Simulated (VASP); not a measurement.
# AlGa14As16 (a cell with a defect) in VASP: single point with r2SCANh

Aim: the single point of AlGa14As16 (a cell with a defect) with r2SCANh.

Everything below comes from runs of VASP 6.6.1. Logs are shortened: lines on timing, memory, paths and dates and some standing lists are left out, and cuts for length are marked.

## (1) The cell of the first run

The cell holds a defect, 31 atoms: a = 9.812 Å, b = 9.812 Å, c = 9.812 Å, α = 109.47°, β = 109.47°, γ = 109.47°.

## (2) Single point, r2SCANh

POSCAR reads:

```
AlGa14As16
1.0
   -5.6649742000      5.6649742000     -5.6649742000
    5.6649742000      5.6649742000      5.6649742000
    5.6649742000     -5.6649742000     -5.6649742000
Al Ga As
1 14 16
Direct
    0.2550826400      0.2545166200      0.4919187300
   -0.0026324200      0.2342469800      0.7432273400
   -0.0004405400      0.4986578100      0.4968817500
    0.0011163500      0.7474871400      0.2344517100
    0.2349016100     -0.0032338200      0.7431597600
    0.2505008500      0.4882989800      0.2514187100
    0.2376674300      0.7425146200     -0.0035472300
    0.4993201200     -0.0009882900      0.4968628000
    0.4888422600      0.2498717000      0.2514008500
    0.4988306500      0.4982687300     -0.0028709500
    0.5098268500      0.7619772300      0.7587096200
    0.7481330400      0.0005232600      0.2344002600
    0.7430572200      0.2371099000     -0.0035538500
    0.7626123000      0.5092752200      0.7587328700
    0.7604664400      0.7598675800      0.5021922800
   -0.0046036600     -0.0052777300      0.7703455700
    0.0023406300      0.2490053400      0.4963229700
   -0.0026844700      0.4969745600      0.2456049000
    0.0024731200      0.7757344000     -0.0035265300
    0.2496579500      0.0017777000      0.4962729500
    0.2245553500      0.2239956100      0.2272440400
    0.2476820600      0.4938538700     -0.0027093400
    0.2486992000      0.7483440800      0.7476567400
    0.4976172200     -0.0032743800      0.2455609200
    0.4944117800      0.2471265600     -0.0026960400
    0.5018008500      0.5011899200      0.7492337900
    0.5012523000      0.7499515200      0.4973198400
    0.7762770600      0.0019042000     -0.0036259600
    0.7489770300      0.2481443000      0.7476830800
    0.7504957700      0.5006291700      0.4972944000
    0.7502044000      0.7496173400      0.2433160900
```

INCAR.step1 reads:

```
PREC = Accurate
ENCUT = 440
EDIFF = 1E-5
ISMEAR = -1
SIGMA = 0.01
LREAL = Auto
LASPH = True
NELM = 120
ALGO = Normal
ISIF = 2
LWAVE = True
GGA = PE
NELECT = 268.0
NBANDS = 154
GGA_COMPAT = False
```

INCAR.step2 reads:

```
PREC = Accurate
ENCUT = 440
EDIFF = 1E-6
ISMEAR = -1
SIGMA = 0.01
LREAL = Auto
LASPH = True
NELM = 120
ALGO = Normal
ISIF = 2
LWAVE = False
LCHARG = True
METAGGA = R2SCAN
LHFCALC = True
AEXX = 0.1
LMIXTAU = True
PRECFOCK = Fast
LELF = True
LVHAR = True
ISTART = 1
NELECT = 268.0
NBANDS = 154
GGA_COMPAT = False
```

KPOINTS reads:

```
regular mesh
0
Gamma
  1 1 1
```

Potentials or basis: VASP PAW PBE potentials, release 64 (Al, Ga_d, As).

On the command line:

```console
> cat potpaw_PBE.64/Al/POTCAR potpaw_PBE.64/Ga_d/POTCAR potpaw_PBE.64/As/POTCAR > POTCAR
> cp INCAR.step1 INCAR
> mpirun -np 1 vasp_gam > vasp.out
> cp INCAR.step2 INCAR
> mpirun -np 1 vasp_gam > vasp.out
```

OUTCAR:

```text
PREC = Accurate
   ENCUT = 440
   EDIFF = 1E-6
   ISMEAR = -1
   LREAL = Auto
   LASPH = True
   NELM = 120
   ISIF = 2
   METAGGA = R2SCAN
   LHFCALC = True
   AEXX = 0.1
   PRECFOCK = Fast
   ISTART = 1
   NELECT = 268.0

 ion  position               nearest neighbor table
   1  0.255  0.255  0.492-  21 2.41  26 2.46  17 2.48  20 2.48
   2  0.997  0.234  0.743-  16 2.45  17 2.49  29 2.50  22 2.50
   3  1.000  0.499  0.497-  30 2.45  23 2.45  18 2.45  17 2.46
   4  0.001  0.747  0.234-  19 2.45  18 2.49  31 2.50  20 2.50
   5  0.235  0.997  0.743-  16 2.45  20 2.49  23 2.50  25 2.50
   6  0.251  0.488  0.251-  21 2.44  27 2.48  18 2.50  22 2.50
   7  0.238  0.743  0.996-  19 2.44  22 2.48  23 2.50  24 2.50
   8  0.499  0.999  0.497-  27 2.45  29 2.45  24 2.45  20 2.46
   9  0.489  0.250  0.251-  21 2.44  30 2.48  24 2.50  25 2.50
  10  0.499  0.498  0.997-  31 2.45  25 2.45  22 2.45  26 2.45
  11  0.510  0.762  0.759-  28 2.45  23 2.48  27 2.50  26 2.50
  12  0.748  0.001  0.234-  28 2.45  24 2.49  31 2.50  17 2.50
  13  0.743  0.237  0.996-  28 2.44  25 2.48  29 2.50  18 2.50
  14  0.763  0.509  0.759-  19 2.45  29 2.48  30 2.50  26 2.50
  15  0.760  0.760  0.502-  16 2.43  31 2.47  30 2.50  27 2.50
  16  0.995  0.995  0.770-  15 2.43   5 2.45   2 2.45
  17  0.002  0.249  0.496-   3 2.46   1 2.48   2 2.49  12 2.50
  18  0.997  0.497  0.246-   3 2.45   4 2.49   6 2.50  13 2.50
  19  0.002  0.776  0.996-   7 2.44   4 2.45  14 2.45
  20  0.250  0.002  0.496-   8 2.46   1 2.48   5 2.49   4 2.50
  21  0.225  0.224  0.227-   1 2.41   6 2.44   9 2.44
  22  0.248  0.494  0.997-  10 2.45   7 2.48   2 2.50   6 2.50
  23  0.249  0.748  0.748-   3 2.45  11 2.48   7 2.50   5 2.50
  24  0.498  0.997  0.246-   8 2.45  12 2.49   9 2.50   7 2.50
  25  0.494  0.247  0.997-  10 2.45  13 2.48   5 2.50   9 2.50
  26  0.502  0.501  0.749-  10 2.45   1 2.46  14 2.50  11 2.50
  27  0.501  0.750  0.497-   8 2.45   6 2.48  15 2.50  11 2.50
  28  0.776  0.002  0.996-  13 2.44  12 2.45  11 2.45
  29  0.749  0.248  0.748-   8 2.45  14 2.48  13 2.50   2 2.50
  30  0.750  0.501  0.497-   3 2.45   9 2.48  15 2.50  14 2.50
  31  0.750  0.750  0.243-  10 2.45  15 2.47  12 2.50   4 2.50

  LATTYP: Found a body centered cubic cell.
 ALAT       =    11.3299484000

  Lattice vectors:

 A1 = (  -5.6649742000,   5.6649742000,  -5.6649742000)
 A2 = (   5.6649742000,   5.6649742000,   5.6649742000)
 A3 = (   5.6649742000,  -5.6649742000,  -5.6649742000)

Analysis of symmetry for initial positions (statically):
=====================================================================
 Subroutine PRICEL returns:
 Original cell was already a primitive cell.

 Routine SETGRP: Setting up the symmetry group for a
 body centered cubic supercell.

 Subroutine GETGRP returns: Found  1 space group operations
 (whereof  1 operations were pure point group operations)
 out of a pool of 48 trial point group operations.

The static configuration has the point symmetry C_1 .

Analysis of symmetry for dynamics (positions and initial velocities):
=====================================================================
 Subroutine PRICEL returns:
 Original cell was already a primitive cell.

 Routine SETGRP: Setting up the symmetry group for a
 body centered cubic supercell.

 Subroutine GETGRP returns: Found  1 space group operations
 (whereof  1 operations were pure point group operations)
 out of a pool of 48 trial point group operations.

The dynamic configuration has the point symmetry C_1 .

 Subroutine INISYM returns: Found  1 space group operations
 (whereof  1 operations are pure point group operations),
 and found     1 'primitive' translations

----------------------------------------------------------------------------------------

                                     Primitive cell

  volume of cell :     727.1999

  direct lattice vectors                    reciprocal lattice vectors
    -5.664974200  5.664974200 -5.664974200     0.000000000  0.088261655 -0.088261655
     5.664974200  5.664974200  5.664974200     0.088261655  0.088261655  0.000000000
     5.664974200 -5.664974200 -5.664974200     0.088261655  0.000000000 -0.088261655

  length of vectors
     9.812023138  9.812023138  9.812023138     0.124820830  0.124820830  0.124820830

  position of ions in fractional coordinates (direct lattice)
     0.255082640  0.254516620  0.491918730
     0.997367580  0.234246980  0.743227340
     0.999559460  0.498657810  0.496881750
     0.001116350  0.747487140  0.234451710
     0.234901610  0.996766180  0.743159760
     0.250500850  0.488298980  0.251418710
[... 23 lines left out ...]
     0.750495770  0.500629170  0.497294400
     0.750204400  0.749617340  0.243316090

  ion indices of the primitive-cell ions
   primitive index   ion index
                 1           1
                 2           2
                 3           3
                 4           4
                 5           5
                 6           6
[... 23 lines left out ...]
                30          30
                31          31

----------------------------------------------------------------------------------------

 KPOINTS: regular mesh

Automatic generation of k-mesh.
 Grid dimensions read from file:
 generate k-points for:    1    1    1

 Generating k-lattice:

  Cartesian coordinates                     Fractional coordinates (reciprocal lattice)
     0.000000000  0.088261655 -0.088261655     1.000000000  0.000000000  0.000000000
     0.088261655  0.088261655  0.000000000     0.000000000  1.000000000  0.000000000
     0.088261655  0.000000000 -0.088261655     0.000000000  0.000000000  1.000000000

  Length of vectors
     0.124820830  0.124820830  0.124820830

  Shift w.r.t. Gamma in fractional coordinates (k-lattice)
     0.000000000  0.000000000  0.000000000

 Subroutine IBZKPT returns following result:
 ===========================================

 Found      1 irreducible k-points:

 Following reciprocal coordinates:
            Coordinates               Weight
  0.000000  0.000000  0.000000      1.000000
   k-points           NKPTS =      1   k-points in BZ     NKDIM =      1   number of bands    NBANDS=    154
   number of dos      NEDOS =    301   number of ions     NIONS =     31
   total plane-waves  NPLWV = 343000
   dimension x,y,z NGX =    70 NGY =   70 NGZ =   70
   dimension x,y,z NGXF=   140 NGYF=  140 NGZF=  140
   ions per type =               1  14  16
   NGX,Y,Z   is equivalent  to a cutoff of  11.86, 11.86, 11.86 a.u.
   NGXF,Y,Z  is equivalent  to a cutoff of  23.72, 23.72, 23.72 a.u.
 SYSTEM =  unknown system
   PREC   = accura    normal or accurate (medium, high low for compatibility)
   ISTART =      1    job   : 0-new  1-cont  2-samecut
   ICHARG =      0    charge: 1-file 2-atom 10-const
   ISPIN  =      1    spin polarized calculation?
   LNONCOLLINEAR =      F non collinear calculations
   LSORBIT =      F    spin-orbit coupling
   LASPH  =      T    aspherical Exc in radial PAW
   ENCUT  =  440.0 eV  32.34 Ry    5.69 a.u.  16.78 16.78 16.78*2*pi/ulx,y,z
   NELM   =    120;   NELMIN=  2; NELMDL=  0     # of ELM steps
   EDIFF  = 0.1E-05   stopping-criterion for ELM
   LREAL  =      T    real-space projection
   EDIFFG = 0.1E-04   stopping-criterion for IOM
   NSW    =      0    number of steps for IOM
   IBRION =     -1    ionic relax: 0-MD 1-quasi-New 2-CG
   NFREE  =      0    steps in history (QN), initial steepest desc. (CG)
   ISIF   =      2    stress and relaxation
   ISYM   =      3    0-nonsym 1-usesym 2-fastsym
   POTIM  = 0.5000    time-step for ionic-motion
   TEBEG  =    0.0;   TEEND  =   0.0 temperature during run
   PSTRESS=    0.0 pullay stress
   NELECT =     268.0000    total number of electrons
   NUPDOWN=      -1.0000    fix difference up-down
   EMIN   =  10.00;   EMAX   =-10.00  energy-range for DOS
   EFERMI =   0.00;   METHOD = LEGACY
   ISMEAR =    -1;   SIGMA  =   0.01  broadening in eV -4-tet -1-fermi 0-gaus
   EFERMI_NEDOS =   21; number of points for ismear=-14 and -15
   IALGO  =     38    algorithm
   IMIX   =      1    mixing-type and parameters
     AMIX     =   0.40;   BMIX     =  1.00
     AMIX_MAG =   1.60;   BMIX_MAG =  1.00
  volume/ion in A,a.u.               =      23.46       158.30
  Fermi-wavevector in a.u.,A,eV,Ry     =   1.173731  2.218030 18.743984  1.377644
  Thomas-Fermi vector in A             =   2.310139
   LORBIT       =      0    0 simple, 1 ext, 2 COOP (PROOUT), +10 PAW based schemes
   METAGGA = R2SCAN    functional components
   LHFCALC =     T    Hartree Fock is set to
   PRECFOCK=fast      Normal, Fast or Accurate (Low or Medium for compatibility)
   ENCUT4O =  -1.0   cutoff for four orbital integrals eV
   NKREDX  =     1    reduce k-point grid by
   NKREDY  =     1    reduce k-point grid by
   NKREDZ  =     1    reduce k-point grid by
   AEXX    =    0.1000 exact exchange contribution
   HFSCREEN=    0.0000 screening length (either q_TF or 0.3 A-1)
   HFSCREENC=   0.0000 screening length for correlation (either q_TF or 0.3 A-1)
   ENCUTFOCK=  -1.0 apply spherical cutoff to Coloumb kernel
   IVDW    =     0    specifies the selected vdW correction
   LEPSILON=     F    determine dielectric tensor
   LRPA    =     F    only Hartree local field effects (RPA)
 non-spin polarized calculation
  energy-cutoff  :      440.00
  volume of cell :      727.20
 maximum number of plane-waves:      7650
 NGX is ok and might be reduce to    70
  NGX = 36; NGY = 36; NGZ = 36

 number of electron     268.0000001 magnetization

 Free energy of the ion-electron system (eV)
  ---------------------------------------------------
  ext. energy  EPLUGINS =         0.00000000
  ---------------------------------------------------
  free energy    TOTEN  =      -388.44967285 eV

  energy without entropy =     -388.44967285  energy(sigma->0) =     -388.44967285

 E-fermi :   3.7569     XC(G=0):  -9.2104

 val. band max:        3.4643707998   @ k =   0.0000   0.0000   0.0000
 cond. band min:       4.9588146138   @ k =   0.0000   0.0000   0.0000
 fundamental gap:      1.4944438139
 Fermi energy:         3.7569082354

 k-point     1 :       0.0000    0.0000    0.0000
  band No.  band energies     occupation
      1     -13.3091      2.00000
      2     -13.3077      2.00000
      3     -13.3069      2.00000
      4     -13.3036      2.00000
      5     -13.3012      2.00000
      6     -13.3003      2.00000
[... 138 lines left out ...]
    145       6.7183      0.00000
    146       6.7193      0.00000
 [bands above 146 left out]

------------------------ aborting loop because EDIFF is reached ----------------------------------------

  FORCE on cell =-STRESS in cart. coord.  units (eV):
  Direction    XX          YY          ZZ          XY          YZ          ZX
  --------------------------------------------------------------------------------------
  -------------------------------------------------------------------------------------
  Total       20.4994023     19.1144361     20.4920336      0.0256446     -0.0245333     -0.0726408
  in kB       45.1645805     42.1132029     45.1483456      0.0565004     -0.0540520     -0.1600432
  external PRESSURE =      44.1420430 kB  Pullay stress =       0.0000000 kB

 VOLUME and BASIS-vectors are now :
 -----------------------------------------------------------------------------
  energy-cutoff  :      440.00
  volume of cell :      727.20
      direct lattice vectors                 reciprocal lattice vectors
    -5.664974200  5.664974200 -5.664974200     0.000000000  0.088261655 -0.088261655
     5.664974200  5.664974200  5.664974200     0.088261655  0.088261655  0.000000000
     5.664974200 -5.664974200 -5.664974200     0.088261655  0.000000000 -0.088261655

 POSITION                                       TOTAL-FORCE (eV/Angst)
 -----------------------------------------------------------------------------------
      2.78350      0.10016     -2.78991        -0.034924     -0.019581      0.034277
     -0.11269      2.76670     -8.53342        -0.001829     -0.017782     -0.037263
     -0.02277      5.67254     -5.65242         0.013584     -0.004184     -0.005077
      5.55633      2.91266      2.90001         0.008401      0.023870      0.041222
      8.52592      2.76739      0.10596         0.037746     -0.025571      0.000624
      2.77140      2.76100     -0.07716        -0.057357     -0.026240      0.006216
[... 23 lines left out ...]
      1.40167      4.27043     -4.23265         0.007064     -0.019731     -0.006185
      1.37505      7.11807     -1.38171         0.002667      0.003367     -0.003733
 -----------------------------------------------------------------------------------
    total drift:                                0.019153     -0.007610     -0.026563

  FREE ENERGIE OF THE ION-ELECTRON SYSTEM (eV)
  ---------------------------------------------------
  free  energy   TOTEN  =      -388.4496728459 eV

  energy  without entropy=     -388.4496728459  energy(sigma->0) =     -388.44967285
```

Wall time 52 min (1 thread of Intel Xeon 8259CL, shared host); peak memory 0.86 GiB.

Results:

| Quantity | Value |
| --- | --- |
| Free energy | -388.4497 eV |
| Largest force | 0.420 eV/Å |

Forces in eV/Å, atoms in the order of the input:
```
Al  -0.035 -0.020  0.034
Ga  -0.002 -0.018 -0.037
Ga   0.014 -0.004 -0.005
Ga   0.008  0.024  0.041
Ga   0.038 -0.026  0.001
Ga  -0.057 -0.026  0.006
Ga   0.033  0.009  0.045
Ga   0.009 -0.004 -0.010
Ga  -0.003 -0.021  0.054
Ga   0.017 -0.003 -0.013
Ga   0.009  0.031 -0.034
Ga  -0.042  0.024 -0.015
Ga  -0.049  0.009 -0.032
Ga   0.028  0.035 -0.013
Ga   0.036 -0.010 -0.032
As  -0.236  0.255  0.235
As   0.029 -0.035  0.030
As   0.000  0.010 -0.012
As  -0.236 -0.256 -0.229
As  -0.030 -0.038 -0.030
As   0.194  0.281 -0.195
As   0.008  0.002  0.011
As   0.006  0.014  0.007
As   0.012  0.009  0.000
As  -0.009  0.003 -0.008
As   0.013  0.037 -0.014
As   0.007 -0.020 -0.005
As   0.231 -0.258  0.235
As  -0.005  0.012 -0.004
As   0.007 -0.020 -0.006
As   0.003  0.003 -0.004
```

Levels at points of the mesh, in eV from the Fermi level:
| k point | band 130 | band 131 | band 132 | band 133 | band 134 | band 135 | band 136 | band 137 | band 138 | band 139 |
| --- | --- | --- | --- | --- | --- | --- | --- | --- | --- | --- |
| (0.00, 0.00, 0.00) | -1.25 | -1.23 | -0.30 | -0.30 | -0.29 | 1.20 | 1.62 | 1.63 | 1.63 | 1.68 |

Caveat: the k points lie up to 0.78 Å⁻¹ apart; the cell carries a net charge on a neutralising background, which shifts energy and pressure; the cell is charged against a uniform background, so pressure and absolute levels hang on convention; the PAW data sets were made with another functional, which shifts forces and pressure a little.
